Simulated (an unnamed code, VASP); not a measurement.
Two plane-wave programs on Mo

Contents of INCAR:

```
SYSTEM = Mo
PREC = Accurate ; ENCUT = 500
EDIFF = 1E-6 ; ISMEAR = 0
SIGMA = 0.05 ; LREAL = .False.
LASPH = .True. ; NELM = 120
ALGO = Normal ; ISIF = 2
LWAVE = .False. ; LCHARG = .True.
LELF = .True. ; LVHAR = .True.
NBANDS = 13 ; GGA_COMPAT = .False.
```

KPOINTS

```
regular mesh
0
Gamma
  18 18 18
  0 0 0
```

POSCAR

```
Mo
1.0
   -1.5387156691      1.5387156691      1.5387156691
    1.5387156691     -1.5387156691      1.5387156691
    1.5387156691      1.5387156691     -1.5387156691
Mo
1
Direct
    0.0000000000      0.0000000000      0.0000000000
```

Input for the unnamed code:

```yaml
crystal:
  lattice:
    - [-1.5387156691, 1.5387156691, 1.5387156691]
    - [1.5387156691, -1.5387156691, 1.5387156691]
    - [1.5387156691, 1.5387156691, -1.5387156691]
  atoms:
    - { symbol: Mo, position: [0.0, 0.0, 0.0] }
basis:
  ecutwfc: 600
  ecutrho_ratio: 5
kpoints:
  mp_grid: { grid: [18, 18, 18] }
hamiltonian:
  xc: lda
scf:
  occupations: { method: gaussian, width: 0.05 }
output:
  forces: true
  stress: true
  eigenvalues: true
```

Alike in both runs: task single point; functional LDA; k mesh 18 × 18 × 18; occupations gaussian, width 0.05 eV; no spin polarisation.

|  | VASP | unnamed code |
| --- | --- | --- |
| version | VASP 6.6.1 | unnamed code |
| potentials or method | VASP PAW LDA potentials, release 64 (Mo_sv) | scalar-relativistic, plane waves, PAW |
| plane-wave cutoff (eV) | 500 | 600 |
| valence electrons in the cell | 14 | 14 |

|  | VASP | unnamed code | unnamed code less VASP |
| --- | --- | --- | --- |
| pressure (GPa) | 11.8 | 10.4 | -1.41 |

LDA's correlation is that of Perdew and Zunger in VASP and of Perdew and Wang (1992) in the unnamed code.
